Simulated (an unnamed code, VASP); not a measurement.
One calculation of TiH, two programs

INCAR

```
PREC     = Accurate       # precision mode
ENCUT    = 520            # plane-wave cutoff, eV
EDIFF    = 1E-7           # SCF threshold, eV
ISMEAR   = 0              # smearing method
SIGMA    = 0.15           # smearing width, eV
LREAL    = False          # projectors in reciprocal space
LASPH    = True           # aspherical terms in the spheres
NELM     = 100            # most SCF steps
ALGO     = Normal         # electronic algorithm
ISIF     = 2              # what is computed and relaxed
LWAVE    = False          # write WAVECAR
LCHARG   = False          # write CHGCAR
GGA      = CA             # functional
NBANDS   = 14             # bands
```

The input KPOINTS:

```
Automatic mesh
0
Gamma
  18 18 18
```

POSCAR

```
TiH
1.0
    0.0000000000      2.0516219871      2.0516219871
    2.0994247794      0.0000000000      2.0516219871
    2.0994247794      2.0516219871      0.0000000000
Ti H
1 1
Direct
   -0.0009545747      0.0009545747      0.0009545747
    0.5453299880      0.4546700120      0.4546700120
```

Input for the unnamed code:

```yaml
crystal:
  lattice:
    - [0.0, 2.0516219871, 2.0516219871]
    - [2.0994247794, 0.0, 2.0516219871]
    - [2.0994247794, 2.0516219871, 0.0]
  atoms:
    - { symbol: Ti, position: [-0.0009545747, 0.0009545747, 0.0009545747] }
    - { symbol: H, position: [0.545329988, 0.454670012, 0.454670012] }
basis:
  ecutwfc: 520.0
kpoints:
  mp_grid: { grid: [18, 18, 18] }
hamiltonian:
  xc: lda
scf:
  occupations: { method: gaussian, width: 0.15 }
output:
  forces: true
  stress: true
  eigenvalues: true
```

Change from the starting cell: mode 4 frozen in at -0.186 Å, normal strain along x +0.0233.

Alike in both runs: task single point; functional LDA; k mesh 18 × 18 × 18; occupations gaussian, width 0.15 eV; no spin polarisation.

|  | VASP | unnamed code |
| --- | --- | --- |
| version | VASP 6.6.1 | unnamed code |
| potentials or method | VASP PAW LDA potentials, release 64 (Ti_sv, H) | scalar-relativistic, plane waves, PAW |
| plane-wave cutoff (eV) | 520 | 520 |
| valence electrons in the cell | 13 | 13 |

VASP gave:

| Quantity | Value |
| --- | --- |
| gap on the k mesh at the Fermi level (eV) | none |
| pressure (GPa) | -2.1 |
| traceless stress, the component that is largest in VASP (GPa) | 6.01 |
| rms of the force components (eV/Å) | 0.315 |

**Question.** Estimate the unnamed code's values.

**Answer.** gap on the k mesh at the Fermi level (eV): none; pressure (GPa): -2.2; traceless stress, the component that is largest in VASP (GPa): 6.00; rms of the force components (eV/Å): 0.313.

LDA's correlation is that of Perdew and Zunger in VASP and of Perdew and Wang (1992) in the unnamed code. Atom by atom the forces differ by 0.003 eV/Å (rms over components). A gap of «none» marks a metal or a gap that the smearing closes.

How long it took:

- unnamed code: 4.6 s of wall time on 1 thread of an AMD EPYC 9R45 (Zen 5), started by `dft run input.yaml --threads 1 --pin off --max-ram 2048MiB --backend cpu --events-out ev --progress --plain --runs-dir out`.

Each time is that of a single run on a shared host, so it is rough. A time includes anything else that the run computed. The unnamed code was a development build.
